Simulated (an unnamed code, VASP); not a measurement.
# ZnO in VASP and in the unnamed code

```
Zn O
1.0
     3.24940    0.01625    0.01625
    -1.61063    2.80594    0.00595
     0.02602    0.02602    5.20380
Zn O
2 2
Cartesian
  0.0094 1.8760 0.0094
  1.6424 0.9592 2.6147
  0.0193 1.8860 1.9978
  1.6523 0.9691 4.6031
```

Change from the starting cell: equal xy, yz and zx shear strains of +1 %, crystal datasets.

Alike in both runs: task electric field gradients; functional LDA; k mesh 8 × 8 × 5; occupations fermi-dirac, width 0.01 eV; no spin polarisation.

|  | VASP | unnamed code |
| --- | --- | --- |
| version | VASP 6.6.1 | unnamed code |
| potentials or method | VASP PAW LDA potentials, release 64 (Zn, O), cutoff 520 eV | all-electron PAW with datasets made for the crystal, scalar-relativistic |

The unnamed code gave:

| Quantity | Value |
| --- | --- |
| gap on the k mesh at the Fermi level (eV) | 0.73 |
| pressure (GPa) | -7.0 |
| traceless stress, the component that is largest in VASP (GPa) | -0.86 |
| rms of the force components (eV/Å) | 0.051 |
| size of Vzz on the site where it differs most (V/Å²) | 7.9 |

Estimate VASP's values.

gap on the k mesh at the Fermi level (eV): 0.73; pressure (GPa): -6.0; traceless stress, the component that is largest in VASP (GPa): -0.89; rms of the force components (eV/Å): 0.055; size of Vzz on the site where it differs most (V/Å²): 8.6.

LDA's correlation is that of Perdew and Zunger in VASP and of Perdew and Wang (1992) in the unnamed code. Atom by atom the forces differ by 0.004 eV/Å (rms over components). The unnamed code ran all-electron here, and VASP with PAW potentials.

Cost of the runs:

|  | VASP | unnamed code |
| --- | --- | --- |
| wall time | not given | 46 s |
| run on | 1 core | 1 thread |
| processor | virtual AMD Turin | Intel Xeon 6975P-C (Granite Rapids) |
| launch command | `mpirun -np 1 vasp_std > vasp.out` | `dft run input.yaml --threads 1 --pin off --max-ram 4096MiB --backend cpu --events-out ev --progress --plain --runs-dir out` |

Each time is that of a single run on a shared host, so it is rough. A run may also have computed things that aren't shown. The unnamed code was a development build.
